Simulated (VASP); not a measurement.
Here is a VASP 6.6.1 calculation.

INCAR

```
PREC = Accurate
ENCUT = 520
EDIFF = 1E-6
ISMEAR = 1
SIGMA = 0.2
LREAL = F
LASPH = T
NELM = 60
ALGO = Normal
ISIF = 2
LWAVE = F
LCHARG = F
MAGMOM = 0 0 0
LORBIT = 11
LSORBIT = T
GGA_COMPAT = F
LMAXMIX = 6
GGA = PS
```

Contents of KPOINTS:

```
Automatic mesh
0
Gamma
  8 8 8
```

Contents of POSCAR:

```
Pa
3.3663
   -0.610786545495      0.610786545495      0.503879448237
    0.610786545495     -0.610786545495      0.503879448237
    0.610786545495      0.610786545495     -0.503879448237
Pa
1
Direct
    0.0000000000      0.0000000000      0.0000000000
```

Potentials or basis: VASP PAW PBE potentials, release 64 (Pa).

Run with:

```bash
$ cat potpaw_PBE.64/Pa/POTCAR > POTCAR
$ mpirun -np 1 vasp_ncl > vasp.out
```

Problem. Predict the pressure.

Solution. -14.6 GPa.

Stress tensor (GPa, compression positive):
```
-14.37   0.00   0.00
  0.00 -14.37   0.00
  0.00   0.00 -14.98
```

Caveat: the cell stands under tension; the PAW data sets were made with another functional, which shifts forces and pressure a little.

Timing: the VASP run behind this took 2 min of wall time on one MPI rank of Intel Xeon Platinum 8488C (Sapphire Rapids). The host was shared with other jobs, which can slow a run.
